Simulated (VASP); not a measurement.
# PbS (I4/mmm) in VASP: a series of runs

The runs below take PbS through single point, with PBE.

All numbers are computed with VASP 6.6.1; they aren't measurements. Logs are shortened: lines on timing, memory, paths and dates and some standing lists are left out, and cuts for length are marked.

## 1. The cell of the first run

Symmetry: I4/mmm, No. 139, tetragonal system. Conventional cell: a = 4.323 Å, b = 4.323 Å, c = 5.983 Å, α = 90.00°, β = 90.00°, γ = 90.00°. Within 3.9 Å of Pb (site symmetry 4/mmm) lie 6 S at 2.99 to 3.06 Å. Within 3.9 Å of S (site symmetry 4/mmm) lie 6 Pb at 2.99 to 3.06 Å.

## 2. Single point, PBE

The input, INCAR:

```
PREC = Accurate
ENCUT = 500
EDIFF = 1E-6
ISMEAR = 0
SIGMA = 0.02
LREAL = F
LASPH = T
NELM = 120
ALGO = Normal
ISIF = 2
LWAVE = F
LCHARG = F
GGA = PE
NBANDS = 28
GGA_COMPAT = F
```

The input, KPOINTS:

```
Automatic mesh
0
Gamma
  8 8 6
```

The input, POSCAR:

```
PbS
1.0
    4.3230322712      0.0000000000      0.0000000000
    0.0000000000      4.3230322712      0.0000000000
    0.0000000000      0.0000000000      5.9825378765
Pb S
2 2
Direct
    0.0000000000      0.0000000000      0.0000000000
    0.5000000000      0.5000000000      0.5000000000
    0.5000000000      0.5000000000      0.0000000000
    0.0000000000      0.0000000000      0.5000000000
```

Potentials or basis: VASP PAW PBE potentials, release 64 (Pb_d, S).

Command:

```sh
cat potpaw_PBE.64/Pb_d/POTCAR potpaw_PBE.64/S/POTCAR > POTCAR
mpirun -np 1 vasp_std > vasp.out
```

OUTCAR:

```text
PREC = Accurate
   ENCUT = 500
   EDIFF = 1E-6
   ISMEAR = 0
   LREAL = F
   LASPH = T
   NELM = 120
   ISIF = 2
   GGA = PE

 ion  position               nearest neighbor table
   1  0.000  0.000  0.000-   4 2.99   4 2.99   3 3.06   3 3.06   3 3.06   3 3.06
   2  0.500  0.500  0.500-   3 2.99   3 2.99   4 3.06   4 3.06   4 3.06   4 3.06
   3  0.500  0.500  0.000-   2 2.99   2 2.99   1 3.06   1 3.06   1 3.06   1 3.06
   4  0.000  0.000  0.500-   1 2.99   1 2.99   2 3.06   2 3.06   2 3.06   2 3.06

  LATTYP: Found a simple tetragonal cell.
 ALAT       =     4.3230322712
 C/A-ratio  =     1.3838753683

  Lattice vectors:

 A1 = (   4.3230322712,   0.0000000000,   0.0000000000)
 A2 = (   0.0000000000,   4.3230322712,   0.0000000000)
 A3 = (   0.0000000000,   0.0000000000,   5.9825378765)

Analysis of symmetry for initial positions (statically):
=====================================================================
 Subroutine PRICEL returns following result:

  LATTYP: Found a body centered tetragonal cell.
 ALAT       =     4.3230322712
 C/A-ratio  =     1.3838753683

  Lattice vectors:

 A1 = (  -2.1615161356,  -2.1615161356,  -2.9912689383)
 A2 = (   2.1615161356,   2.1615161356,  -2.9912689383)
 A3 = (   2.1615161356,  -2.1615161356,   2.9912689383)

   2 primitive cells build up your supercell.

 Routine SETGRP: Setting up the symmetry group for a
 simple tetragonal supercell.

 Subroutine GETGRP returns: Found 16 space group operations
 (whereof 16 operations were pure point group operations)
 out of a pool of 16 trial point group operations.

The static configuration has the point symmetry D_4h.

Analysis of symmetry for dynamics (positions and initial velocities):
=====================================================================
 Subroutine PRICEL returns following result:

  LATTYP: Found a body centered tetragonal cell.
 ALAT       =     4.3230322712
 C/A-ratio  =     1.3838753683

  Lattice vectors:

 A1 = (  -2.1615161356,  -2.1615161356,  -2.9912689383)
 A2 = (   2.1615161356,   2.1615161356,  -2.9912689383)
 A3 = (   2.1615161356,  -2.1615161356,   2.9912689383)

   2 primitive cells build up your supercell.

 Routine SETGRP: Setting up the symmetry group for a
 simple tetragonal supercell.

 Subroutine GETGRP returns: Found 16 space group operations
 (whereof 16 operations were pure point group operations)
 out of a pool of 16 trial point group operations.

The dynamic configuration has the point symmetry D_4h.

 Subroutine INISYM returns: Found 16 space group operations
 (whereof 16 operations are pure point group operations),
 and found     2 'primitive' translations

----------------------------------------------------------------------------------------

                                     Primitive cell

  volume of cell :      55.9027

  direct lattice vectors                    reciprocal lattice vectors
    -2.161516136 -2.161516136 -2.991268938     0.000000000 -0.231319115 -0.167153141
     2.161516136  2.161516136 -2.991268938     0.231319115  0.000000000 -0.167153141
     2.161516136 -2.161516136  2.991268938     0.231319115 -0.231319115  0.000000000

  length of vectors
     4.276914059  4.276914059  4.276914059     0.285392196  0.285392196  0.327134630

  position of ions in fractional coordinates (direct lattice)
     0.000000000  0.000000000  0.000000000
     0.500000000  0.500000000  0.000000000

  ion indices of the primitive-cell ions
   primitive index   ion index
                 1           1
                 2           4

----------------------------------------------------------------------------------------

 KPOINTS: Automatic mesh

Automatic generation of k-mesh.
 Grid dimensions read from file:
 generate k-points for:    8    8    6

 Generating k-lattice:

  Cartesian coordinates                     Fractional coordinates (reciprocal lattice)
     0.028914889  0.000000000  0.000000000     0.125000000  0.000000000  0.000000000
     0.000000000  0.028914889  0.000000000     0.000000000  0.125000000  0.000000000
     0.000000000  0.000000000  0.027858857     0.000000000  0.000000000  0.166666667

  Length of vectors
     0.028914889  0.028914889  0.027858857

  Shift w.r.t. Gamma in fractional coordinates (k-lattice)
     0.000000000  0.000000000  0.000000000

 Subroutine IBZKPT returns following result:
 ===========================================

 Found     60 irreducible k-points:

 Following reciprocal coordinates:
            Coordinates               Weight
  0.000000  0.000000  0.000000      1.000000
  0.125000  0.000000  0.000000      4.000000
  0.250000  0.000000  0.000000      4.000000
  0.375000  0.000000  0.000000      4.000000
  0.500000  0.000000  0.000000      2.000000
  0.125000  0.125000  0.000000      4.000000
[... 16 lines left out ...]
  0.375000  0.125000  0.166667     16.000000
  0.500000  0.125000  0.166667      8.000000
 [... further k-points ...]
   k-points           NKPTS =     60   k-points in BZ     NKDIM =     60   number of bands    NBANDS=     28
   number of dos      NEDOS =    301   number of ions     NIONS =      4
   total plane-waves  NPLWV =  49152
   dimension x,y,z NGX =    32 NGY =   32 NGZ =   48
   dimension x,y,z NGXF=    64 NGYF=   64 NGZF=   96
   ions per type =               2   2
   NGX,Y,Z   is equivalent  to a cutoff of  12.31, 12.31, 13.34 a.u.
   NGXF,Y,Z  is equivalent  to a cutoff of  24.61, 24.61, 26.68 a.u.
 SYSTEM =  unknown system
   PREC   = accura    normal or accurate (medium, high low for compatibility)
   ISTART =      0    job   : 0-new  1-cont  2-samecut
   ICHARG =      2    charge: 1-file 2-atom 10-const
   ISPIN  =      1    spin polarized calculation?
   LNONCOLLINEAR =      F non collinear calculations
   LSORBIT =      F    spin-orbit coupling
   LASPH  =      T    aspherical Exc in radial PAW
   ENCUT  =  500.0 eV  36.75 Ry    6.06 a.u.   7.88  7.88 10.91*2*pi/ulx,y,z
   NELM   =    120;   NELMIN=  2; NELMDL= -5     # of ELM steps
   EDIFF  = 0.1E-05   stopping-criterion for ELM
   LREAL  =      F    real-space projection
   EDIFFG = 0.1E-04   stopping-criterion for IOM
   NSW    =      0    number of steps for IOM
   IBRION =     -1    ionic relax: 0-MD 1-quasi-New 2-CG
   NFREE  =      0    steps in history (QN), initial steepest desc. (CG)
   ISIF   =      2    stress and relaxation
   ISYM   =      2    0-nonsym 1-usesym 2-fastsym
   POTIM  = 0.5000    time-step for ionic-motion
   TEBEG  =    0.0;   TEEND  =   0.0 temperature during run
   PSTRESS=    0.0 pullay stress
   NELECT =      40.0000    total number of electrons
   NUPDOWN=      -1.0000    fix difference up-down
   EMIN   =  10.00;   EMAX   =-10.00  energy-range for DOS
   EFERMI =   0.00;   METHOD = LEGACY
   ISMEAR =     0;   SIGMA  =   0.02  broadening in eV -4-tet -1-fermi 0-gaus
   EFERMI_NEDOS =   21; number of points for ismear=-14 and -15
   IALGO  =     38    algorithm
   IMIX   =      4    mixing-type and parameters
     AMIX     =   0.40;   BMIX     =  1.00
     AMIX_MAG =   1.60;   BMIX_MAG =  1.00
  volume/ion in A,a.u.               =      27.95       188.62
  Fermi-wavevector in a.u.,A,eV,Ry     =   1.162182  2.196205 18.376930  1.350666
  Thomas-Fermi vector in A             =   2.298746
   LORBIT       =      0    0 simple, 1 ext, 2 COOP (PROOUT), +10 PAW based schemes
   GGA     = PE    functional components
   LHFCALC =     F    Hartree Fock is set to
   AEXX    =    0.0000 exact exchange contribution
   IVDW    =     0    specifies the selected vdW correction
   LEPSILON=     F    determine dielectric tensor
   LRPA    =     F    only Hartree local field effects (RPA)
 non-spin polarized calculation
 Gauss-broadening in eV      SIGMA  =   0.02
  energy-cutoff  :      500.00
  volume of cell :      111.81
 maximum number of plane-waves:      2872
 NGX is ok and might be reduce to    32

 number of electron      40.0000009 magnetization

 Free energy of the ion-electron system (eV)
  ---------------------------------------------------
  ext. energy  EPLUGINS =         0.00000000
  ---------------------------------------------------
  free energy    TOTEN  =       -17.51217505 eV

  energy without entropy =      -17.51217505  energy(sigma->0) =      -17.51217505

 E-fermi :   5.0230     XC(G=0):  -9.3604

 val. band max:        4.8908693491   @ k =   0.5000   0.0000   0.5000
 cond. band min:       5.4725027479   @ k =   0.5000   0.0000   0.5000
 fundamental gap:      0.5816333988
 Fermi energy:         5.0230093852

 k-point     1 :       0.0000    0.0000    0.0000
  band No.  band energies     occupation
      1     -11.8698      2.00000
      2     -11.8086      2.00000
      3     -11.7886      2.00000
      4     -11.7807      2.00000
      5     -11.7807      2.00000
      6     -11.7738      2.00000
[... 20 lines left out ...]
     27      10.4549      0.00000
     28      11.8029      0.00000

 k-point     2 :       0.1250    0.0000    0.0000
  band No.  band energies     occupation
      1     -11.8622      2.00000
      2     -11.8042      2.00000
      3     -11.7859      2.00000
      4     -11.7804      2.00000
      5     -11.7787      2.00000
      6     -11.7758      2.00000
[... 20 lines left out ...]
     27      10.3386      0.00000
     28      11.7850      0.00000

 k-point     3 :       0.2500    0.0000    0.0000
  band No.  band energies     occupation
      1     -11.8428      2.00000
      2     -11.7923      2.00000
      3     -11.7824      2.00000
      4     -11.7802      2.00000
      5     -11.7789      2.00000
      6     -11.7731      2.00000
[... 20 lines left out ...]
     27      11.1267      0.00000
     28      12.0788      0.00000

 k-point     4 :       0.3750    0.0000    0.0000
  band No.  band energies     occupation
      1     -11.8196      2.00000
      2     -11.7864      2.00000
      3     -11.7835      2.00000
      4     -11.7768      2.00000
      5     -11.7754      2.00000
      6     -11.7749      2.00000
[... 20 lines left out ...]
     27      12.6563      0.00000
     28      12.6833      0.00000

 k-point     5 :       0.5000    0.0000    0.0000
  band No.  band energies     occupation
      1     -11.7997      2.00000
      2     -11.7997      2.00000
      3     -11.7823      2.00000
      4     -11.7823      2.00000
      5     -11.7673      2.00000
      6     -11.7673      2.00000
[... 20 lines left out ...]
     27      13.3259      0.00000
     28      13.3260      0.00000

 k-point     6 :       0.1250    0.1250    0.0000
  band No.  band energies     occupation
      1     -11.8562      2.00000
      2     -11.8000      2.00000
      3     -11.7834      2.00000
      4     -11.7828      2.00000
      5     -11.7803      2.00000
      6     -11.7737      2.00000
[... 463 lines left out ...]
      5     -11.7790      2.00000
      6     -11.7707      2.00000
[... 20 lines left out ...]
     27      11.0012      0.00000
     28      11.5550      0.00000

 k-point    22 :       0.2500    0.1250    0.1667
  band No.  band energies     occupation
      1     -11.8327      2.00000
      2     -11.7907      2.00000
      3     -11.7882      2.00000
      4     -11.7829      2.00000
      5     -11.7766      2.00000
      6     -11.7698      2.00000
[... 20 lines left out ...]
     27      11.2006      0.00000
     28      11.7915      0.00000

 k-point    23 :       0.3750    0.1250    0.1667
  band No.  band energies     occupation
      1     -11.8197      2.00000
      2     -11.8014      2.00000
      3     -11.7815      2.00000
      4     -11.7813      2.00000
      5     -11.7757      2.00000
      6     -11.7689      2.00000
[... 20 lines left out ...]
     27      11.4083      0.00000
     28      12.9239      0.00000

 k-point    24 :       0.5000    0.1250    0.1667
  band No.  band energies     occupation
      1     -11.8103      2.00000
      2     -11.8103      2.00000
      3     -11.7812      2.00000
      4     -11.7812      2.00000
      5     -11.7725      2.00000
      6     -11.7725      2.00000
[... 20 lines left out ...]
     27      12.0817      0.00000
     28      12.0817      0.00000

 [... further k-points ...]

------------------------ aborting loop because EDIFF is reached ----------------------------------------

  FORCE on cell =-STRESS in cart. coord.  units (eV):
  Direction    XX          YY          ZZ          XY          YZ          ZX
  --------------------------------------------------------------------------------------
  -------------------------------------------------------------------------------------
  Total       -1.5450632     -1.5450632     -0.0498948      0.0000000     -0.0000000      0.0000000
  in kB      -22.1408561    -22.1408561     -0.7149961      0.0000000     -0.0000000      0.0000000
  external PRESSURE =     -14.9989028 kB  Pullay stress =       0.0000000 kB

 VOLUME and BASIS-vectors are now :
 -----------------------------------------------------------------------------
  energy-cutoff  :      500.00
  volume of cell :      111.81
      direct lattice vectors                 reciprocal lattice vectors
     4.323032271  0.000000000  0.000000000     0.231319115  0.000000000  0.000000000
     0.000000000  4.323032271  0.000000000     0.000000000  0.231319115  0.000000000
     0.000000000  0.000000000  5.982537877     0.000000000  0.000000000  0.167153141

 POSITION                                       TOTAL-FORCE (eV/Angst)
 -----------------------------------------------------------------------------------
      0.00000      0.00000      0.00000        -0.000000     -0.000000     -0.000000
      2.16152      2.16152      2.99127         0.000000      0.000000      0.000000
      2.16152      2.16152      0.00000         0.000000      0.000000     -0.000000
      0.00000      0.00000      2.99127        -0.000000     -0.000000     -0.000000
 -----------------------------------------------------------------------------------
    total drift:                                0.000000      0.000000     -0.000000

  FREE ENERGIE OF THE ION-ELECTRON SYSTEM (eV)
  ---------------------------------------------------
  free  energy   TOTEN  =       -17.5121750539 eV

  energy  without entropy=      -17.5121750539  energy(sigma->0) =      -17.51217505
```

Wall time 1.8 min (1 thread of Intel Xeon 8259CL, shared host); peak memory 0.3 GiB.

Results:

| Item | Value |
| --- | --- |
| Free energy | -17.5122 eV |
| Pressure | -1.5 GPa |
| Band gap on the k mesh | 0.58 eV |

Levels at points of the mesh, in eV from the valence-band top:
| k point | band 16 | band 17 | band 18 | band 19 | band 20 | band 21 | band 22 | band 23 | band 24 | band 25 |
| --- | --- | --- | --- | --- | --- | --- | --- | --- | --- | --- |
| (0.00, 0.00, 0.00) | -2.98 | -2.98 | -1.90 | -1.73 | -1.73 | 4.16 | 4.91 | 4.91 | 5.37 | 5.40 |
| (0.50, 0.00, 0.00) | -3.27 | -1.59 | -1.59 | -0.77 | -0.77 | 1.56 | 1.56 | 2.55 | 2.55 | 4.51 |
| (0.50, 0.50, 0.00) | -4.55 | -3.05 | -3.05 | -2.83 | -2.83 | 4.24 | 4.24 | 5.30 | 5.30 | 5.32 |
| (0.00, 0.00, 0.50) | -2.38 | -2.38 | -2.38 | -1.31 | -1.31 | 2.52 | 2.52 | 4.70 | 4.70 | 4.70 |
| (0.50, 0.00, 0.50) | -1.46 | -1.43 | -1.43 | 0.00 | 0.00 | 0.58 | 0.58 | 2.09 | 2.09 | 2.22 |
| (0.50, 0.50, 0.50) | -3.80 | -3.80 | -3.80 | -0.73 | -0.73 | 2.36 | 2.36 | 4.58 | 4.58 | 4.58 |

Caveat: spin-orbit coupling is left out, which moves the levels of the heavy elements. A k mesh can miss the band edges.

(Continued in part 2 of 2.)
